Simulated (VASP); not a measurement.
# WSe2 in VASP: single point with PBEsol+D4

Aim: the single point of WSe2 with PBEsol+D4.

Program: VASP 6.6.1. These are calculated values, not measurements. Logs are shortened: lines on timing, memory, paths and dates and some standing lists are left out, and cuts for length are marked.

**1. The cell of the first run**

The cell holds a slab with vacuum, 3 atoms: a = 3.250 Å, b = 3.250 Å, c = 25.235 Å, α = 90.00°, β = 90.00°, γ = 120.00°.

**2. Single point, PBEsol+D4**

File INCAR:

```
SYSTEM = WSe2
PREC     = Accurate       ! precision mode
ENCUT    = 400            ! plane-wave cutoff, eV
EDIFF    = 1E-6           ! SCF threshold, eV
ISMEAR   = 0              ! smearing method
SIGMA    = 0.04           ! smearing width, eV
LREAL    = .FALSE.        ! projectors in reciprocal space
LASPH    = .TRUE.         ! aspherical terms in the spheres
NELM     = 120            ! most SCF steps
ALGO     = Normal         ! electronic algorithm
ISIF     = 2              ! what is computed and relaxed
LWAVE    = .FALSE.        ! write WAVECAR
LCHARG   = .FALSE.        ! write CHGCAR
LDIPOL   = .TRUE.       
IDIPOL   = 3            
DIPOL    = 0.5 0.5 0.642
GGA      = PS             ! functional
IVDW     = 13             ! dispersion correction
NBANDS   = 20             ! bands
GGA_COMPAT= .FALSE.      
NELMDL   = -8
```

File KPOINTS:

```
regular mesh
0
G
  12 12 1
  0 0 0
```

File POSCAR:

```
WSe2
1.0
    3.2499138488      0.0000000000      0.0000000000
   -1.6249569244      2.8145079532      0.0000000000
    0.0000000000      0.0000000000     25.2352403944
Se W
2 1
Direct
    0.6666666667      0.3333333333      0.5751334570
    0.6666666667      0.3333333333      0.7093052193
    0.0000000000      1.0000000000      0.6429327583
```

Potentials or basis: VASP PAW PBE potentials, release 64 (Se, W_sv).

Run with:

```sh
cat potpaw_PBE.64/Se/POTCAR potpaw_PBE.64/W_sv/POTCAR > POTCAR
mpirun -np 1 vasp_std > vasp.out
```

OUTCAR:

```text
SYSTEM = WSe2
   PREC = Accurate
   ENCUT = 400
   EDIFF = 1E-6
   ISMEAR = 0
   LREAL = .FALSE.
   LASPH = .TRUE.
   NELM = 120
   ISIF = 2
   GGA = PS
   IVDW = 13
   NELMDL = -8

 ion  position               nearest neighbor table
   1  0.667  0.333  0.575-   3 2.54   3 2.54   3 2.54
   2  0.667  0.333  0.709-   3 2.52   3 2.52   3 2.52
   3  0.000  0.000  0.643-   2 2.52   2 2.52   2 2.52   1 2.54   1 2.54   1 2.54

  LATTYP: Found a hexagonal cell.
 ALAT       =     3.2499138488
 C/A-ratio  =     7.7648951844

  Lattice vectors:

 A1 = (   3.2499138488,   0.0000000000,   0.0000000000)
 A2 = (  -1.6249569244,   2.8145079532,   0.0000000000)
 A3 = (   0.0000000000,   0.0000000000,  25.2352403944)

Analysis of symmetry for initial positions (statically):
=====================================================================
 Subroutine PRICEL returns:
 Original cell was already a primitive cell.

 Routine SETGRP: Setting up the symmetry group for a
 hexagonal supercell.

 Subroutine GETGRP returns: Found  6 space group operations
 (whereof  6 operations were pure point group operations)
 out of a pool of 24 trial point group operations.

The static configuration has the point symmetry C_3v.

Analysis of symmetry for dynamics (positions and initial velocities):
=====================================================================
 Subroutine PRICEL returns:
 Original cell was already a primitive cell.

 Routine SETGRP: Setting up the symmetry group for a
 hexagonal supercell.

 Subroutine GETGRP returns: Found  6 space group operations
 (whereof  6 operations were pure point group operations)
 out of a pool of 24 trial point group operations.

The dynamic configuration has the point symmetry C_3v.

 Subroutine INISYM returns: Found  6 space group operations
 (whereof  6 operations are pure point group operations),
 and found     1 'primitive' translations

----------------------------------------------------------------------------------------

                                     Primitive cell

  volume of cell :     230.8244

  direct lattice vectors                    reciprocal lattice vectors
     3.249913849  0.000000000  0.000000000     0.307700464  0.177650946  0.000000000
    -1.624956924  2.814507953  0.000000000     0.000000000  0.355301892  0.000000000
     0.000000000  0.000000000 25.235240394     0.000000000  0.000000000  0.039627124

  length of vectors
     3.249913849  3.249913849 25.235240394     0.355301892  0.355301892  0.039627124

  position of ions in fractional coordinates (direct lattice)
     0.666666667  0.333333333  0.575133457
     0.666666667  0.333333333  0.709305219
     0.000000000  0.000000000  0.642932758

  ion indices of the primitive-cell ions
   primitive index   ion index
                 1           1
                 2           2
                 3           3

----------------------------------------------------------------------------------------

 KPOINTS: regular mesh

Automatic generation of k-mesh.
 Grid dimensions read from file:
 generate k-points for:   12   12    1

 Generating k-lattice:

  Cartesian coordinates                     Fractional coordinates (reciprocal lattice)
     0.025641705  0.014804245  0.000000000     0.083333333  0.000000000  0.000000000
     0.000000000  0.029608491  0.000000000     0.000000000  0.083333333  0.000000000
     0.000000000  0.000000000  0.039627124     0.000000000  0.000000000  1.000000000

  Length of vectors
     0.029608491  0.029608491  0.039627124

  Shift w.r.t. Gamma in fractional coordinates (k-lattice)
     0.000000000  0.000000000  0.000000000

 Subroutine IBZKPT returns following result:
 ===========================================

 Found     19 irreducible k-points:

 Following reciprocal coordinates:
            Coordinates               Weight
  0.000000  0.000000  0.000000      1.000000
  0.083333  0.000000  0.000000      6.000000
  0.166667  0.000000  0.000000      6.000000
  0.250000  0.000000  0.000000      6.000000
  0.333333  0.000000  0.000000      6.000000
  0.416667  0.000000  0.000000      6.000000
[... 11 lines left out ...]
  0.333333  0.250000  0.000000     12.000000
  0.333333  0.333333  0.000000      2.000000
   k-points           NKPTS =     19   k-points in BZ     NKDIM =     19   number of bands    NBANDS=     20
   number of dos      NEDOS =    301   number of ions     NIONS =      3
   total plane-waves  NPLWV =  96768
   dimension x,y,z NGX =    24 NGY =   24 NGZ =  168
   dimension x,y,z NGXF=    48 NGYF=   48 NGZF=  336
   ions per type =               2   1
   NGX,Y,Z   is equivalent  to a cutoff of  12.28, 12.28, 11.07 a.u.
   NGXF,Y,Z  is equivalent  to a cutoff of  24.55, 24.55, 22.14 a.u.
 SYSTEM =  WSe2
   PREC   = accura    normal or accurate (medium, high low for compatibility)
   ISTART =      0    job   : 0-new  1-cont  2-samecut
   ICHARG =      2    charge: 1-file 2-atom 10-const
   ISPIN  =      1    spin polarized calculation?
   LNONCOLLINEAR =      F non collinear calculations
   LSORBIT =      F    spin-orbit coupling
   LASPH  =      T    aspherical Exc in radial PAW
   ENCUT  =  400.0 eV  29.40 Ry    5.42 a.u.   5.30  5.30 41.15*2*pi/ulx,y,z
   NELM   =    120;   NELMIN=  2; NELMDL= -8     # of ELM steps
   EDIFF  = 0.1E-05   stopping-criterion for ELM
   LREAL  =      F    real-space projection
   EDIFFG = 0.1E-04   stopping-criterion for IOM
   NSW    =      0    number of steps for IOM
   IBRION =     -1    ionic relax: 0-MD 1-quasi-New 2-CG
   NFREE  =      0    steps in history (QN), initial steepest desc. (CG)
   ISIF   =      2    stress and relaxation
   ISYM   =      2    0-nonsym 1-usesym 2-fastsym
   POTIM  = 0.5000    time-step for ionic-motion
   TEBEG  =    0.0;   TEEND  =   0.0 temperature during run
   PSTRESS=    0.0 pullay stress
   NELECT =      26.0000    total number of electrons
   NUPDOWN=      -1.0000    fix difference up-down
   EMIN   =  10.00;   EMAX   =-10.00  energy-range for DOS
   EFERMI =   0.00;   METHOD = LEGACY
   ISMEAR =     0;   SIGMA  =   0.04  broadening in eV -4-tet -1-fermi 0-gaus
   EFERMI_NEDOS =   21; number of points for ismear=-14 and -15
   IALGO  =     38    algorithm
   IMIX   =      4    mixing-type and parameters
     AMIX     =   0.40;   BMIX     =  1.00
     AMIX_MAG =   1.60;   BMIX_MAG =  1.00
  volume/ion in A,a.u.               =      76.94       519.23
  Fermi-wavevector in a.u.,A,eV,Ry     =   0.790628  1.494070  8.504895  0.625092
  Thomas-Fermi vector in A             =   1.896007
   LORBIT       =      0    0 simple, 1 ext, 2 COOP (PROOUT), +10 PAW based schemes
   GGA     = PS    functional components
   LHFCALC =     F    Hartree Fock is set to
   AEXX    =    0.0000 exact exchange contribution
   IVDW    =    13    specifies the selected vdW correction
   LEPSILON=     F    determine dielectric tensor
   LRPA    =     F    only Hartree local field effects (RPA)
 non-spin polarized calculation
 Gauss-broadening in eV      SIGMA  =   0.04
  energy-cutoff  :      400.00
  volume of cell :      230.82
 maximum number of plane-waves:      4225
 NGX is ok and might be reduce to    24
   NGX = 11   NGY = 11   NGZ = 83

 dipolmoment           0.000000      0.000000     -0.000033 electrons x Angstroem

 number of electron      25.9999999 magnetization

 dipolmoment           0.000000      0.000000      0.001558 electrons x Angstroem

 Free energy of the ion-electron system (eV)
  ---------------------------------------------------
  ext. energy  EPLUGINS =         0.00000000
  ---------------------------------------------------
  free energy    TOTEN  =       -23.22372473 eV

  energy without entropy =      -23.22372473  energy(sigma->0) =      -23.22372473

 E-fermi :  -2.0526     XC(G=0):  -3.2460

 val. band max:       -2.2180996901   @ k =   0.3333   0.3333   0.0000
 cond. band min:      -0.6119841860   @ k =   0.1667   0.1667   0.0000
 fundamental gap:      1.6061155041
 Fermi energy:        -2.0526238737

 k-point     1 :       0.0000    0.0000    0.0000
  band No.  band energies     occupation
      1     -76.1598      2.00000
      2     -40.4348      2.00000
      3     -40.2591      2.00000
      4     -40.2591      2.00000
      5     -17.1457      2.00000
      6     -15.8928      2.00000
[... 12 lines left out ...]
     19       2.5780      0.00000
     20       2.9414      0.00000

 k-point     2 :       0.0833    0.0000    0.0000
  band No.  band energies     occupation
      1     -76.1590      2.00000
      2     -40.4314      2.00000
      3     -40.2772      2.00000
      4     -40.2633      2.00000
      5     -17.0352      2.00000
      6     -15.8352      2.00000
[... 12 lines left out ...]
     19       2.7217      0.00000
     20       3.1334      0.00000

 k-point     3 :       0.1667    0.0000    0.0000
  band No.  band energies     occupation
      1     -76.1567      2.00000
      2     -40.4220      2.00000
      3     -40.3263      2.00000
      4     -40.2749      2.00000
      5     -16.7179      2.00000
      6     -15.6702      2.00000
[... 12 lines left out ...]
     19       3.1252      0.00000
     20       3.5570      0.00000

 k-point     4 :       0.2500    0.0000    0.0000
  band No.  band energies     occupation
      1     -76.1536      2.00000
      2     -40.4092      2.00000
      3     -40.3927      2.00000
      4     -40.2905      2.00000
      5     -16.2381      2.00000
      6     -15.4229      2.00000
[... 314 lines left out ...]
 k-point    18 :       0.3333    0.2500    0.0000
  band No.  band energies     occupation
      1     -76.1463      2.00000
      2     -40.4776      2.00000
      3     -40.3984      2.00000
      4     -40.3786      2.00000
      5     -14.7810      2.00000
      6     -14.6641      2.00000
[... 12 lines left out ...]
     19       4.9540      0.00000
     20       6.2297      0.00000

 k-point    19 :       0.3333    0.3333    0.0000
  band No.  band energies     occupation
      1     -76.1459      2.00000
      2     -40.4565      2.00000
      3     -40.4307      2.00000
      4     -40.3769      2.00000
      5     -14.6909      2.00000
      6     -14.6021      2.00000
[... 12 lines left out ...]
     19       4.3673      0.00000
     20       6.4646      0.00000

------------------------ aborting loop because EDIFF is reached ----------------------------------------

 vacuum level on the upper side and lower side of the slab       (xc-potential included)         0.006        -0.024

  DFT-D4 for vdW energy calculation

  Edisp (eV):   -0.58208

  FORCE on cell =-STRESS in cart. coord.  units (eV):
  Direction    XX          YY          ZZ          XY          YZ          ZX
  --------------------------------------------------------------------------------------
  -------------------------------------------------------------------------------------
  Total      -0.19611    -0.19611    -0.70629    -0.00000     0.00000     0.00000
  in kB      -1.36120    -1.36120    -4.90242    -0.00000     0.00000     0.00000
  external pressure =       -2.54 kB  Pullay stress =        0.00 kB

 VOLUME and BASIS-vectors are now :
 -----------------------------------------------------------------------------
  energy-cutoff  :      400.00
  volume of cell :      230.82
      direct lattice vectors                 reciprocal lattice vectors
     3.249913849  0.000000000  0.000000000     0.307700464  0.177650946  0.000000000
    -1.624956924  2.814507953  0.000000000     0.000000000  0.355301892  0.000000000
     0.000000000  0.000000000 25.235240394     0.000000000  0.000000000  0.039627124

 POSITION                                       TOTAL-FORCE (eV/Angst)
 -----------------------------------------------------------------------------------
      1.62496      0.93817     14.51363        -0.000000      0.000000      0.464325
      1.62496      0.93817     17.89949        -0.000000      0.000000      0.065076
      0.00000      0.00000     16.22456         0.000000     -0.000000     -0.529401
 -----------------------------------------------------------------------------------
    total drift:                               -0.000000      0.000000      0.000464

  FREE ENERGIE OF THE ION-ELECTRON SYSTEM (eV)
  ---------------------------------------------------
  free  energy   TOTEN  =       -23.8058004817 eV

  energy  without entropy=      -23.8058004817  energy(sigma->0) =      -23.80580048

 vacuum level on the upper side and lower side of the slab         2.887         2.856
```

Wall time 2.2 min (1 thread of Intel Xeon (Emerald Rapids), shared host); peak memory 0.31 GiB.

Results:

* Free energy: -23.8058 eV
* Largest force: 0.529 eV/Å
* Band gap on the k mesh: 1.61 eV (least direct gap 1.80 eV)
* Dispersion energy per atom: -0.194 eV

Forces on the atoms (eV/Å):
```
Se   0.000  0.000  0.464
Se   0.000  0.000  0.065
W    0.000  0.000 -0.529
```

Levels at points of the mesh, in eV from the valence-band top:
```tsv
k point	band 10	band 11	band 12	band 13	band 14	band 15	band 16	band 17
(0.00, 0.00, 0.00)	-2.24	-1.07	-1.07	-0.53	3.09	3.09	3.28	3.28
(0.50, 0.00, 0.00)	-2.94	-2.28	-1.05	-0.76	2.62	2.86	3.73	4.50
```

Caveat: the PAW data sets were made with another functional, which shifts forces and pressure a little; spin-orbit coupling is left out, which moves the levels of the heavy elements.
